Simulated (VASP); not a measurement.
# C (P6_3/mmc) in VASP: a series of runs, part 3 of 3

VASP 6.6.1. Earlier steps stand in the parts before.

## (6) Single point, PBE (atoms shifted along a free coordinate)

INCAR reads:

```
SYSTEM = C
PREC = Accurate ; ENCUT = 600
EDIFF = 1E-6 ; ISMEAR = 0
SIGMA = 0.15 ; LREAL = .False.
LASPH = .True. ; NELM = 120
ALGO = Normal ; ISIF = 2
LWAVE = .False. ; LCHARG = .True.
GGA = PE ; LELF = .True.
LVHAR = .True. ; NBANDS = 36
GGA_COMPAT = .False.
```

KPOINTS reads:

```
Automatic mesh
0
Gamma
  18 18 2
  0 0 0
```

POSCAR reads:

```
C
1.0
    2.4373253329      0.0000000000      0.0000000000
   -1.2186626665      2.1107856556      0.0000000000
    0.0000000000      0.0000000000     31.5705297624
C
12
Direct
    0.6666666667      0.3333333333      0.9805841193
    0.6666666667      0.3333333333      0.4752331672
    0.6666666667      0.3333333333      0.7561001628
    0.6666666667      0.3333333333      0.2507492107
    0.0000000000      0.0000000000      0.6156666650
    0.3333333333      0.6666666667      0.2561001628
    0.0000000000      0.0000000000      0.1156666650
    0.6666666667      0.3333333333      0.6156666650
    0.3333333333      0.6666666667      0.7507492107
    0.3333333333      0.6666666667      0.1156666650
    0.3333333333      0.6666666667      0.4805841193
    0.3333333333      0.6666666667      0.9752331672
```

Potentials or basis: VASP PAW PBE potentials, release 64 (C).

On the command line:

```bash
$ cat potpaw_PBE.64/C/POTCAR > POTCAR
$ mpirun -np 1 vasp_std > vasp.out
```

It took 14 min on 1 thread of Oxide Virtual Turin-like, shared host; peak memory 0.49 GiB.

It converged, with:

```
Free energy            : -109.6553 eV
Pressure               : 5.8 GPa
Largest force          : 2.833 eV/Å
Band gap on the k mesh : zero (filled and empty bands touch)
```

Forces in eV/Å, atoms in the order of the input:
```
C    0.000  0.000 -2.833
C    0.000  0.000  2.833
C    0.000  0.000 -2.833
C    0.000  0.000  2.833
C    0.000  0.000  0.000
C    0.000  0.000 -2.833
C    0.000  0.000  0.000
C    0.000  0.000  0.000
C    0.000  0.000  2.833
C    0.000  0.000  0.000
C    0.000  0.000 -2.833
C    0.000  0.000  2.833
```

Stress tensor (GPa, compression positive):
```
 9.73  0.00  0.00
 0.00  9.73  0.00
 0.00  0.00 -2.11
```

Levels at points of the mesh, in eV from the Fermi level:
```tsv
k point	band 22	band 23	band 24	band 25	band 26	band 27
(0.00, 0.00, 0.00)	-2.72	-2.72	-2.72	2.69	2.92	3.11
(0.50, 0.00, 0.00)	-2.35	-2.34	-2.34	1.51	1.51	1.55
(0.00, 0.00, 0.50)	-2.72	-2.72	-2.72	2.76	2.76	3.42
(0.50, 0.00, 0.50)	-2.35	-2.34	-2.34	1.51	1.51	1.55
```

Caveat: the cell differs from its parent crystal (atoms shifted along a free coordinate); the stress differs along the axes, from -2 to 10 GPa; this functional lacks dispersion, which binds layers or chains, so the pressure and a relaxed spacing across them are unreliable; forces of over 1 eV/Å act on the atoms, so gaps and moduli don't describe the material at rest.

## (7) Single point, PBE (atoms shifted along a free coordinate)

INCAR reads:

```
  ALGO = Normal
  EDIFF = 1E-6
  ENCUT = 600
  GGA = PE
  GGA_COMPAT = False
  ISIF = 2
  ISMEAR = 0
  LASPH = True
  LCHARG = True
  LELF = True
  LREAL = False
  LVHAR = True
  LWAVE = False
  NBANDS = 36
  NELM = 120
  PREC = Accurate
  SIGMA = 0.15
```

KPOINTS reads:

```
k-points
0
Gamma
  18 18 2
```

POSCAR reads:

```
C
1.0
    2.4373253329      0.0000000000      0.0000000000
   -1.2186626665      2.1107856556      0.0000000000
    0.0000000000      0.0000000000     31.5705297624
C
12
Direct
    0.6666666667      0.3333333333      0.9805841193
    0.6666666667      0.3333333333      0.4832619002
    0.6666666667      0.3333333333      0.7480714298
    0.6666666667      0.3333333333      0.2507492107
    0.0000000000      0.0000000000      0.6156666650
    0.3333333333      0.6666666667      0.2480714298
    0.0000000000      0.0000000000      0.1156666650
    0.6666666667      0.3333333333      0.6156666650
    0.3333333333      0.6666666667      0.7507492107
    0.3333333333      0.6666666667      0.1156666650
    0.3333333333      0.6666666667      0.4805841193
    0.3333333333      0.6666666667      0.9832619002
```

On the command line:

```bash
$ cat potpaw_PBE.64/C/POTCAR > POTCAR
$ mpirun -np 1 vasp_std > vasp.out
```

Wall time 13 min (1 thread of Oxide Virtual Turin-like, shared host); peak memory 0.49 GiB.

It converged, with:

| Quantity | Value |
| --- | --- |
| Free energy | -110.3709 eV |
| Pressure | 6.4 GPa |
| Largest force | 1.410 eV/Å |
| Band gap on the k mesh | zero (filled and empty bands touch) |

Forces on the atoms (eV/Å):
```
C    0.000  0.000  1.408
C    0.000  0.000 -1.410
C    0.000  0.000  1.410
C    0.000  0.000 -1.408
C    0.000  0.000  0.000
C    0.000  0.000  1.410
C    0.000  0.000  0.000
C    0.000  0.000  0.000
C    0.000  0.000 -1.408
C    0.000  0.000  0.000
C    0.000  0.000  1.408
C    0.000  0.000 -1.410
```

Stress tensor (GPa, compression positive):
```
 9.93  0.00  0.00
 0.00  9.93  0.00
 0.00  0.00 -0.67
```

Levels at points of the mesh, in eV from the Fermi level:
```
           k point  band 20  band 21  band 22  band 23  band 24  band 25  band 26  band 27  band 28  band 29
(0.00, 0.00, 0.00)    -2.95    -2.95    -2.95    -2.95    -2.95     2.80     3.01     3.27     4.00     4.11
(0.50, 0.00, 0.00)    -2.48    -2.41    -2.41    -2.36    -2.36     1.62     1.62     1.65     1.65     1.74
(0.00, 0.00, 0.50)    -2.95    -2.95    -2.95    -2.95    -2.95     2.88     2.88     3.55     3.55     4.67
(0.50, 0.00, 0.50)    -2.48    -2.41    -2.41    -2.36    -2.36     1.62     1.62     1.65     1.65     1.74
```

Caveat: the cell differs from its parent crystal (atoms shifted along a free coordinate); the stress differs along the axes, from -1 to 10 GPa; this functional lacks dispersion, which binds layers or chains, so the pressure and a relaxed spacing across them are unreliable; forces of over 1 eV/Å act on the atoms, so gaps and moduli don't describe the material at rest.

## (8) Summary

```csv
cell,gap on the mesh (eV),pressure (GPa),largest force (eV/Å)
"a = 2.407, b = 2.407, c = 31.184 Å, angles 90.0, 90.0, 120.0°, 12 atoms, atomic positions A",none,14.1,1.38
"a = 2.407, b = 2.407, c = 31.184 Å, angles 90.0, 90.0, 120.0°, 12 atoms, atomic positions B",none,13.3,2.77
"a = 2.407, b = 2.407, c = 31.184 Å, angles 90.0, 90.0, 120.0°, 12 atoms, atomic positions C",none,13.8,2.07
"a = 2.437, b = 2.437, c = 31.571 Å, angles 90.0, 90.0, 120.0°, 12 atoms, atomic positions D",none,6.6,-
"a = 2.437, b = 2.437, c = 31.571 Å, angles 90.0, 90.0, 120.0°, 12 atoms, atomic positions B",none,5.8,2.83
"a = 2.437, b = 2.437, c = 31.571 Å, angles 90.0, 90.0, 120.0°, 12 atoms, atomic positions A",none,6.4,1.41
```

Alike in all rows: task single point; level PBE; potentials or basis VASP PAW PBE potentials, release 64 (C); no spin polarisation; k mesh 18 × 18 × 2; cutoff (eV) 600; smearing gaussian 0.15 eV.

Caveats: this functional lacks dispersion, which binds layers or chains, so the pressure and a relaxed spacing across them are unreliable; forces of over 1 eV/Å act on the atoms, so gaps and moduli don't describe the material at rest (at least some runs); the stress differs along the axes, from -1 to 21 GPa (at least some runs); the stress differs along the axes, from -2 to 21 GPa (at least some runs); the stress differs along the axes, from -0 to 10 GPa (at least some runs); the stress differs along the axes, from -2 to 10 GPa (at least some runs); the stress differs along the axes, from -1 to 10 GPa (at least some runs).

Absolute energies hang on the potentials; compare differences alone.
